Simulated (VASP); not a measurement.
CaCl2: single point with PBE+D3(BJ)

Slab: CaCl2, a slab with vacuum.

```
Ca Cl
1.0
     3.88733    0.00000    0.00000
    -1.94367    3.36653    0.00000
     0.00000    0.00000   23.35235
Ca Cl
1 2
Direct
  0.00000 0.00000 0.50000
  0.33333 0.66667 0.56934
  0.33333 0.66667 0.43066
```

```
Program             : VASP 6.6.1
Task                : single point
Functional          : PBE
Dispersion          : D3(BJ)
Potentials or basis : VASP PAW PBE potentials, release 64 (Ca_sv, Cl)
Cutoff              : 400 eV
k mesh              : 12 × 12 × 1
Occupations         : gaussian, width 0.05 eV
Spin                : no spin polarisation
```

* Largest force: 0.014 eV/Å
* Band gap on the k mesh: 4.83 eV, indirect (the least direct gap lies 3.2 meV higher)
* Dispersion energy per atom: -0.157 eV
* Ionisation potential of the upper face: 8.31 eV

Forces on the atoms (eV/Å):
```
Ca   0.000  0.000  0.000
Cl   0.000  0.000  0.014
Cl   0.000  0.000 -0.014
```

Levels at points of the mesh, in eV from the valence-band top:
```
           k point  band 10  band 11  band 12  band 13  band 14  band 15
(0.00, 0.00, 0.00)    -0.24    -0.24    -0.07     5.53     6.19     6.52
(0.50, 0.00, 0.00)    -0.70    -0.60     0.00     4.83     7.11     7.46
```

Run time: 5.5 min on 1 thread of Intel Xeon 8259CL (shared host), peak memory 0.36 GiB.
